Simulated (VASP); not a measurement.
Here is a VASP 6.6.1 calculation.

File POSCAR:

```
GaN
1.0
    2.6955546006      0.0000000000      0.0000000000
    0.0000000000      2.6955546006      0.0000000000
    0.0000000000      0.0000000000      2.6955546006
Ga N
1 1
Direct
    0.0000000000      0.0000000000      0.0000000000
    0.5000000000      0.5000000000      0.5000000000
```

File INCAR.step1:

```
SYSTEM = GaN
PREC     = Accurate       ! precision mode
ENCUT    = 520            ! plane-wave cutoff, eV
EDIFF    = 1E-5           ! SCF threshold, eV
ISMEAR   = -1             ! smearing method
SIGMA    = 0.02           ! smearing width, eV
LREAL    = .False.        ! projectors in reciprocal space
LASPH    = .True.         ! aspherical terms in the spheres
NELM     = 120            ! most SCF steps
ALGO     = Normal         ! electronic algorithm
ISIF     = 2              ! what is computed and relaxed
LWAVE    = .True.         ! write WAVECAR
LCHARG   = .False.        ! write CHGCAR
GGA      = PE             ! functional
NBANDS   = 16             ! bands
GGA_COMPAT= .False.
```

INCAR.step2

```
SYSTEM = GaN
PREC     = Accurate       ! precision mode
ENCUT    = 520            ! plane-wave cutoff, eV
EDIFF    = 1E-6           ! SCF threshold, eV
ISMEAR   = -1             ! smearing method
SIGMA    = 0.02           ! smearing width, eV
LREAL    = .False.        ! projectors in reciprocal space
LASPH    = .True.         ! aspherical terms in the spheres
NELM     = 120            ! most SCF steps
ALGO     = Normal         ! electronic algorithm
ISIF     = 2              ! what is computed and relaxed
LWAVE    = .False.        ! write WAVECAR
LCHARG   = .False.        ! write CHGCAR
GGA      = PE             ! functional
LHFCALC  = .True.         ! exact exchange
HFSCREEN = 0.2079         ! screening, 1/A
PRECFOCK = Normal       
ISTART   = 1            
NBANDS   = 16             ! bands
GGA_COMPAT= .False.
```

Contents of KPOINTS:

```
Automatic mesh
0
Gamma
  4 4 4
  0 0 0
```

Potentials or basis: VASP PAW PBE potentials, release 64 (Ga_d, N).

Launch:

```console
$ cat potpaw_PBE.64/Ga_d/POTCAR potpaw_PBE.64/N/POTCAR > POTCAR
$ cp INCAR.step1 INCAR
$ mpirun -np 1 vasp_std > vasp.out
$ cp INCAR.step2 INCAR
$ mpirun -np 1 vasp_std > vasp.out
```

(1) What does it give for the band gap on the k mesh?

(2) Predict the pressure.

## Answers

(1) zero (bands 9 and 10 overlap by 1.35 eV).

(2) 0.1 GPa.

Caveat: the k points lie up to 0.58 Å⁻¹ apart, too coarse for converged energies and pressures of a metal; the structure was generated, so it needn't be the stable form of GaN; the PAW data sets were made with another functional, which shifts forces and pressure a little.

The HSE06 single point behind this (2 atoms in its input) took 5.4 min of wall time on one MPI rank of Intel Xeon 8259CL. The host was shared, so the time is rough.
